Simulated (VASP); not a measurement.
A run of VASP 6.6.1 is set up as follows.

INCAR

```
SYSTEM = Li8Nb8CuO24
ALGO     = Normal         ! electronic algorithm
EDIFF    = 1E-6           ! SCF threshold, eV
ENCUT    = 650            ! plane-wave cutoff, eV
GGA      = PE             ! functional
GGA_COMPAT= .FALSE.      
ISIF     = 2              ! what is computed and relaxed
ISMEAR   = -1             ! smearing method
ISYM     = -1           
LASPH    = .TRUE.         ! aspherical terms in the spheres
LCHARG   = .FALSE.        ! write CHGCAR
LREAL    = Auto         
LWAVE    = .FALSE.        ! write WAVECAR
NBANDS   = 168            ! bands
NELECT   = 282.0        
NELM     = 120            ! most SCF steps
PREC     = Accurate       ! precision mode
SIGMA    = 0.01           ! smearing width, eV
```

File KPOINTS:

```
explicit points
1
Reciprocal
  0.25000000   0.25000000   0.25000000 1
```

POSCAR

```
Li8Nb8CuO24
1.0
    2.5949501400      1.4981951600      4.6722232500
   -5.1899002700      2.9963903200      9.3444465000
    0.0000000000     -5.9927806400      9.3444465000
Li Nb O Cu
8 8 24 1
Direct
    0.6852524617      0.3511622337      0.3241280060
    0.2160124264      0.1113875886      0.1131422131
    0.7253707773      0.3644127829      0.8571773658
    0.2258328577      0.1111609040      0.6111260150
    0.7203486653      0.8603359675      0.3607184008
    0.2242319720      0.6104839443      0.1095402077
    0.7213085208      0.8603800487      0.8582427246
    0.2306209018      0.6160462774      0.6144353419
    1.0151947421      0.5120961097      0.5008811194
    0.4963341593      0.2450519914      0.2470645830
    0.9974405008      0.5042982006      0.9973359841
    0.4976404377      0.2496892148      0.7604703251
    0.9923125232      0.9998408931      0.5014587674
    0.5076699980      0.7587986527      0.2445763928
    1.0082347296      0.9996581019      0.9979331150
    0.4929808909      0.7517754925      0.7525982785
    0.2799322556      0.3272928491      0.4404681956
    0.6423870800      0.4448810811      0.1306586418
    0.8769071653      0.1396904244      0.3210004206
    0.3857137426      0.0692340723      0.3879469158
    0.7742952126      0.1948730067      0.0679729420
    0.1219571764      0.3892610044      0.2023383851
    0.2828147387      0.3197046300      0.9469109370
    0.6579927056      0.4476801369      0.6421120923
    0.8986244286      0.1381397617      0.8196604731
    0.3884022369      0.0706257192      0.8925478662
    0.7802527602      0.1873036010      0.5782470299
    0.1539211083      0.3927978373      0.6957827672
    0.2755997512      0.8227735391      0.4440843143
    0.6443148694      0.9454121862      0.1388020673
    0.9015487591      0.6482284637      0.3205329206
    0.4179805871      0.5669885027      0.3904128140
    0.7817617398      0.6932886084      0.0716934184
    0.1477314574      0.8897336222      0.1936054124
    0.2823300921      0.8196844430      0.9442394855
    0.6351168426      0.9463562466      0.6416076121
    0.8931089480      0.6413216086      0.8194023206
    0.3908558087      0.5703620843      0.8899510978
    0.7856839703      0.6988879439      0.5706109062
    0.1423219532      0.8861646916      0.6941906629
    0.8232558894      0.3947580645      0.4390007561
```

Potentials or basis: VASP PAW PBE potentials, release 64 (Li_sv, Nb_sv, O, Cu).

Launch:

```bash
$ cat potpaw_PBE.64/Li_sv/POTCAR potpaw_PBE.64/Nb_sv/POTCAR potpaw_PBE.64/O/POTCAR potpaw_PBE.64/Cu/POTCAR > POTCAR
$ mpirun -np 1 vasp_std > vasp.out
```

**Question.** Estimate the largest force.

**Answer.** 0.048 eV/Å.

Forces on the atoms (eV/Å):
```
Li   0.003 -0.009  0.023
Li   0.001 -0.002 -0.002
Li   0.004  0.001 -0.006
Li  -0.004  0.001 -0.004
Li   0.002  0.001  0.004
Li  -0.005 -0.003  0.004
Li  -0.001  0.002  0.000
Li   0.001  0.002 -0.002
Nb   0.006 -0.004  0.035
Nb  -0.010  0.013  0.022
Nb   0.005 -0.005  0.026
Nb   0.011  0.002  0.025
Nb  -0.005  0.001  0.033
Nb   0.002  0.000  0.022
Nb  -0.002 -0.006  0.028
Nb   0.007  0.003  0.032
O   -0.005  0.007  0.003
O    0.009  0.013 -0.013
O   -0.001 -0.011 -0.006
O   -0.008 -0.007 -0.018
O    0.008 -0.009 -0.011
O    0.008  0.011 -0.010
O   -0.009  0.009 -0.013
O    0.009  0.000  0.000
O   -0.007 -0.010 -0.016
O   -0.012  0.000 -0.006
O    0.021 -0.036 -0.023
O   -0.002  0.008 -0.012
O   -0.005  0.007 -0.004
O    0.013  0.002 -0.008
O    0.002 -0.012 -0.006
O   -0.032  0.004 -0.018
O    0.005 -0.012 -0.009
O    0.003  0.006 -0.011
O   -0.004  0.012 -0.012
O    0.012 -0.003 -0.008
O   -0.009  0.000 -0.014
O   -0.008  0.007 -0.006
O    0.005 -0.014 -0.010
O    0.001  0.007 -0.011
Cu  -0.008  0.026  0.003
```

Caveat: the cell carries a net charge on a neutralising background, which shifts energy and pressure.

Run time: the PBE single point behind this (41 atoms in its input) took 4.5 min of wall time on one MPI rank of Intel Xeon 6975P-C (Granite Rapids). The host was shared with other jobs, which can slow a run.
